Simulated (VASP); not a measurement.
Wanted: the native input for a VASP 6.6.1 run.

| Item | Value |
| --- | --- |
| Task | single point |
| Functional | PBE-based screened hybrid with 25 % exact exchange |
| Potentials or basis | VASP PAW PBE potentials, release 64 (In_d, As) |
| Cutoff | 520 eV |
| k mesh | 4 × 4 × 4 |
| Occupations | fermi-dirac, width 0.05 eV |
| Spin | no spin polarisation |
| Dipole correction | no |
| Grid for exact exchange (PRECFOCK) | Normal |
| Share of exact exchange | 0.25 |
| Further INCAR settings | ALGO = Normal; EDIFF = 1e-06; NBANDS = 16 |
| Screening parameter | 0.3 1/Å |

InAs:

```
In As
1.0
     0.00000    2.85417    2.85417
     2.85417    0.00000    2.85417
     2.85417    2.85417    0.00000
In As
1 1
Direct
  0.50000 0.50000 0.50000
  0.00000 0.00000 0.00000
```

These files were run (other wordings do the same):

POSCAR

```
InAs
1.0
    0.0000000000      2.8541746491      2.8541746491
    2.8541746491      0.0000000000      2.8541746491
    2.8541746491      2.8541746491      0.0000000000
In As
1 1
Direct
    0.5000000000      0.5000000000      0.5000000000
    0.0000000000      0.0000000000      0.0000000000
```

INCAR.step1

```
PREC = Accurate
ENCUT = 520
EDIFF = 1E-5
ISMEAR = -1
SIGMA = 0.05
LREAL = F
LASPH = T
NELM = 80
ALGO = Normal
ISIF = 2
LWAVE = T
LCHARG = F
GGA = PE
NBANDS = 16
```

INCAR.step2

```
PREC = Accurate
ENCUT = 520
EDIFF = 1E-6
ISMEAR = -1
SIGMA = 0.05
LREAL = F
LASPH = T
NELM = 80
ALGO = Normal
ISIF = 2
LWAVE = F
LCHARG = F
GGA = PE
LHFCALC = T
AEXX = 0.25
HFSCREEN = 0.3
PRECFOCK = Normal
ISTART = 1
NBANDS = 16
```

KPOINTS

```
regular mesh
0
Gamma
  4 4 4
```

Potentials or basis: VASP PAW PBE potentials, release 64 (In_d, As).

Launch:

```sh
$ cat potpaw_PBE.64/In_d/POTCAR potpaw_PBE.64/As/POTCAR > POTCAR
$ cp INCAR.step1 INCAR
$ mpirun -np 1 vasp_std > vasp.out
$ cp INCAR.step2 INCAR
$ mpirun -np 1 vasp_std > vasp.out
```

It gave:

The pressure is -0.2 GPa and the band gap on the k mesh is zero (bands 9 and 10 overlap by 2.73 eV).

Caveat: the k points lie up to 0.48 Å⁻¹ apart, too coarse for converged energies and pressures of a metal; the PAW data sets were made with another functional, which shifts forces and pressure a little; spin-orbit coupling is left out, which moves the levels of the heavy elements.

Run time: 5.8 min on 1 thread of Intel(R) Xeon(R) Platinum 8488C (Sapphire Rapids) (shared host), peak memory 0.27 GiB.
